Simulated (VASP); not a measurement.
Set up this calculation in VASP 6.6.1, as the native input.

```yaml
Task: relaxation of cell and atoms
Functional: LDA
Potentials_or_basis: VASP PAW LDA potentials, release 64 (Ga_d, Sb)
Cutoff: 500 eV
k_mesh: 12 × 12 × 12
Occupations: gaussian, width 0.1 eV
Spin: no spin polarisation
Dipole_correction: no
Further_INCAR_settings: ALGO = Normal; EDIFF = 1e-07; IBRION = 2; EDIFFG = -0.002; NSW = 100; ISIF = 3
```

The structure of GaSb lies in POSCAR:

```
GaSb
1.0
    0.0000000000      3.0600000000      3.0600000000
    3.0600000000      0.0000000000      3.0600000000
    3.0600000000      3.0600000000      0.0000000000
Ga Sb
1 1
Direct
    0.0000000000      0.0000000000      0.0000000000
    0.2500000000      0.2500000000      0.2500000000
```

The input as run:

INCAR

```
ALGO = Normal
EDIFF = 1E-7
EDIFFG = -0.002
ENCUT = 500
GGA = CA
GGA_COMPAT = False
IBRION = 2
ISIF = 3
ISMEAR = 0
LASPH = True
LCHARG = False
LREAL = False
LWAVE = False
NELM = 120
NELMIN = 4
NSW = 100
PREC = Accurate
SIGMA = 0.1
```

KPOINTS

```
k-points
0
Gamma
  12 12 12
```

Potentials or basis: VASP PAW LDA potentials, release 64 (Ga_d, Sb).

The run is started by

```console
$ cat potpaw_LDA.64/Ga_d/POTCAR potpaw_LDA.64/Sb/POTCAR > POTCAR
$ mpirun -np 1 vasp_std > vasp.out
```

It gave:

The relaxed volume is 27.77 Å³/atom, the relaxed cell is a = 4.283 Å, b = 4.283 Å, c = 4.283 Å, α = 60.00°, β = 60.00°, γ = 60.00° and the space group after relaxing (to 0.1 Å) is F-43m (No. 216). The energy gained by relaxing is 4.6 meV/atom, the ionic steps are 3 and the pressure after relaxing is 0.0 GPa. The band gap on the k mesh is 0.09 eV.

Caveat: semilocal functionals underestimate gaps, and a narrow one can read as zero; spin-orbit coupling is left out, which moves the levels of the heavy elements.

Run time: 89 s on 1 thread of Intel Xeon 8481C (shared host), peak memory 0.2 GiB.
